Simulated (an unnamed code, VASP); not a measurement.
**Two plane-wave programs on EuH4**

```
Eu H
1.0
     4.32994    0.00000    0.00000
    -2.16497    3.74984    0.00000
     0.00000    0.00000    4.47962
Eu H
1 4
Direct
  0.00000 0.00000 0.50000
  0.50000 0.00000 0.00000
  0.00000 0.50000 0.00000
  0.50000 0.50000 0.00000
  0.00000 0.00000 0.00000
```

Alike in both runs: task relaxation of cell and atoms; functional PBE; k mesh 6 × 6 × 4; occupations gaussian, width 0.1 eV; collinear spin.

|  | VASP | unnamed code |
| --- | --- | --- |
| version | VASP 6.6.1 | unnamed code |
| potentials or method | VASP PAW PBE potentials, release 64 (Eu, H), cutoff 600 eV | scalar-relativistic, plane waves, PAW |
| valence electrons in the cell | 21 | 21 |

```tsv
	VASP	unnamed code	unnamed code less VASP
gap on the k mesh at the Fermi level, each at its own relaxed structure (eV)	none	none	-
net moment per atom (μB)	1.41	1.41	+0.001
size of the moment on the site where the two differ most (μB)	6.50	6.09	-0.413
relaxed volume (Å³/atom)	9.00	9.05	+0.056
relaxed cell length with the largest relative difference (Å)	3.841	3.854	+0.0131
```

Site moments also hang on the region over which each program counts them. A gap of «none» marks a metal or a gap that the smearing closes.

Neither program's run includes spin-orbit coupling. Noted on VASP's run: the volume moved by over 15 %.

Wall times: PBE cell relaxation in the unnamed code, 18 s on one thread of Intel Xeon 6975P-C (Granite Rapids). The times give a sense of scale, and aren't a controlled comparison. The hosts were shared with other jobs. The unnamed code was a development build.
